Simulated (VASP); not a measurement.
Here is a VASP 6.6.1 calculation.

File INCAR:

```
SYSTEM = FeNi
PREC = Accurate
ENCUT = 600
EDIFF = 1E-6
ISMEAR = 1
SIGMA = 0.1
LREAL = .FALSE.
LASPH = .TRUE.
NELM = 200
ALGO = Normal
ISIF = 2
LWAVE = .FALSE.
LCHARG = .FALSE.
ISPIN = 2
MAGMOM = 2.8 1.2
LORBIT = 11
LMAXMIX = 4
GGA = PS
IVDW = 12
NBANDS = 20
GGA_COMPAT = .FALSE.
```

Contents of KPOINTS:

```
Automatic mesh
0
G
  7 7 5
  0 0 0
```

POSCAR

```
FeNi
1.0
    2.5330000000      0.0000000000      0.0000000000
    0.0000000000      2.5330000000      0.0000000000
    0.0000000000      0.0000000000      3.5820000000
Fe Ni
1 1
Direct
    0.0000000000      0.0000000000      0.0000000000
    0.5000000000      0.5000000000      0.5000000000
```

Potentials or basis: VASP PAW PBE potentials, release 64 (Fe, Ni).

Launch:

```bash
$ cat potpaw_PBE.64/Fe/POTCAR potpaw_PBE.64/Ni/POTCAR > POTCAR
$ mpirun -np 1 vasp_std > vasp.out
```

Q: Estimate the dispersion energy per atom.

A: -0.360 eV.

Q: Estimate the net moment.

A: 3.17 μB per cell.

Q: Estimate the site moments.

A: Fe +2.59; Ni +0.59 μB.

Stress tensor (GPa, compression positive):
```
-18.09   0.00   0.00
  0.00 -18.09   0.00
  0.00   0.00 -16.44
```

Caveat: three body term missing; the cell stands under tension; the PAW data sets were made with another functional, which shifts forces and pressure a little.

Run time: the PBEsol+D3(BJ) single point behind this (2 atoms in its input) needed 28 s of wall time on one MPI rank of Intel Xeon 8481C. The host was shared with other jobs, which can slow a run.
